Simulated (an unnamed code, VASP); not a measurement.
## Zr in VASP and in the unnamed code

```
Zr
1.0
     3.18661    0.00000    0.00000
     1.59331    2.75969    0.00000
     0.00000    0.00000   28.77404
Zr
6
Direct
  0.66667 0.66667 0.27803
  0.00000 0.00000 0.36682
  0.66667 0.66667 0.45561
  0.00000 0.00000 0.54439
  0.66667 0.66667 0.63318
  0.00000 0.00000 0.72197
```

Alike in both runs: task single point; functional PBEsol; k mesh 19 × 19 × 1; no spin polarisation.

|  | VASP | unnamed code |
| --- | --- | --- |
| version | VASP 6.6.1 | unnamed code |
| potentials or method | VASP PAW PBE potentials, release 64 (Zr_sv) | plane-wave PAW, scalar-relativistic |
| plane-wave cutoff (eV) | 400 | 420 |
| occupations | methfessel-paxton of order 1, width 0.1 eV | cold, width 0.1 eV |
| valence electrons in the cell | 72 | 72 |

|  | VASP | unnamed code | unnamed code less VASP |
| --- | --- | --- | --- |
| rms of the force components (eV/Å) | 0.258 | 0.261 | +0.0026 |
| work function, face that differs most (eV) | 4.35 | 4.34 | -0.008 |

VASP's potentials were made for PBE, not for PBEsol. Atom by atom the forces differ by 0.003 eV/Å (rms over components).

Cost of the runs:

|  | VASP | unnamed code |
| --- | --- | --- |
| wall time | not given | 32 s |
| run on | 1 core | 2 threads |
| processor | virtual AMD Turin | Intel Xeon at 2.3 GHz |
| launch command | `mpirun -np 1 vasp_std > vasp.out` | `dft run input.yaml --threads 2 --pin off --max-ram 4096MiB --backend cpu --events-out ev --progress --plain --runs-dir out` |

Each time is that of a single run on a shared host, so it is rough. A run may also have computed things that aren't shown. The unnamed code was a development build.
